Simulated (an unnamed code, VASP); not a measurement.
# Two plane-wave programs on BN

```
B N
1.0
    -2.54101    0.00000    0.00000
    -1.27051   -2.20058    0.00000
    -2.85864   -1.65044   12.60989
B N
6 6
Direct
  0.49488 0.49488 0.22904
  0.24488 0.24488 0.56238
  0.99488 0.99488 0.89571
  0.28655 0.28655 0.06238
  0.03655 0.03655 0.39571
  0.78655 0.78655 0.72904
  0.58850 0.58850 0.10422
  0.33850 0.33850 0.43756
  0.08850 0.08850 0.77089
  0.63017 0.63017 0.93756
  0.13017 0.13017 0.27089
  0.88017 0.88017 0.60422
```

Alike in both runs: task single point; functional PBEsol; k mesh 10 × 10 × 2; occupations gaussian, width 0.05 eV; no spin polarisation.

|  | VASP | unnamed code |
| --- | --- | --- |
| version | VASP 6.6.1 | unnamed code |
| potentials or method | VASP PAW PBE potentials, release 64 (B, N) | scalar-relativistic, plane waves, PAW |
| plane-wave cutoff (eV) | 600 | 420 |
| valence electrons in the cell | 48 | 48 |

|  | VASP | unnamed code | unnamed code less VASP |
| --- | --- | --- | --- |
| gap on the k mesh at the Fermi level (eV) | 2.61 | 2.61 | +0.003 |
| least direct gap on the mesh (eV) | 3.55 | 3.55 | +0.006 |
| pressure (GPa) | 2.9 | 2.6 | -0.31 |
| traceless stress, the component that is largest in VASP (GPa) | -15.38 | -15.36 | +0.019 |
| rms of the force components (eV/Å) | 0.983 | 0.985 | +0.0022 |

VASP's potentials were made for PBE, not for PBEsol. Atom by atom the forces differ by 0.005 eV/Å (rms over components).

How long it took:

- unnamed code: 4.2 s of wall time on 2 threads of an Intel Xeon 6975P-C (Granite Rapids), started by `dft run input.yaml --threads 2 --pin off --max-ram 5120MiB --backend cpu --events-out ev --progress --plain --runs-dir out`.

Each time is that of a single run on a shared host, so it is rough. A run may also have computed things that aren't shown. The unnamed code was a development build. These times show the scale of the cost.
